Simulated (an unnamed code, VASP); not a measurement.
## SiO2: VASP beside the unnamed code

```
Si O
1.0
     4.37111   -2.57288    0.00093
     4.37111    2.57288    0.00093
    -2.86658    0.00000    8.35466
Si O
4 8
Direct
  0.85000 0.40035 0.12535
  0.40035 0.85000 0.62535
  0.47930 0.02028 0.00015
  0.02028 0.47930 0.50015
  0.57463 0.69857 0.05251
  0.25379 0.12960 0.52613
  0.71637 0.15787 0.10887
  0.15787 0.71637 0.60887
  0.12960 0.25379 0.02613
  0.69857 0.57463 0.55251
  0.97073 0.49826 0.31301
  0.49826 0.97073 0.81301
```

Change from the starting cell: the structure that the rattled cell fell into.

Alike in both runs: functional PBE; k mesh 6 × 6 × 4; occupations gaussian, width 0.02 eV; no spin polarisation.

The unnamed code relaxed the structure, and its values are those at the end. VASP's run is a single point on that final structure, the one shown.

```csv
,VASP,unnamed code
version,VASP 6.6.1,unnamed code
potentials or method,"VASP PAW PBE potentials, release 64 (Si, O), cutoff 520 eV","scalar-relativistic, plane waves, PAW"
valence electrons in the cell,64,64
```

VASP gave:

```
gap on the k mesh at the Fermi level (eV) : 5.56
least direct gap on the mesh (eV)         : 5.60
pressure (GPa)                            : 0.1
rms of the force components (eV/Å)        : 0.003
```

Task: Which values does the unnamed code return?

Result: gap on the k mesh at the Fermi level (eV): 5.56; least direct gap on the mesh (eV): 5.60; pressure (GPa): 0.0; rms of the force components (eV/Å): 0.001.

How long it took:

|  | VASP | unnamed code |
| --- | --- | --- |
| wall time | not given | 88 s |
| run on | 1 core | 1 thread |
| processor | Intel Xeon 6975P-C (Granite Rapids) | Intel Xeon Platinum 8488C (Sapphire Rapids) |
| launch command | `mpirun -np 1 vasp_std > vasp.out` | `dft run input.yaml --threads 1 --pin off --max-ram 2560MiB --backend cpu --events-out ev --progress --plain --runs-dir out` |

Each run was timed once on a host shared with other jobs, which can slow it. The unnamed code's time covers its whole relaxation, of 4 steps. The unnamed code was a development build.
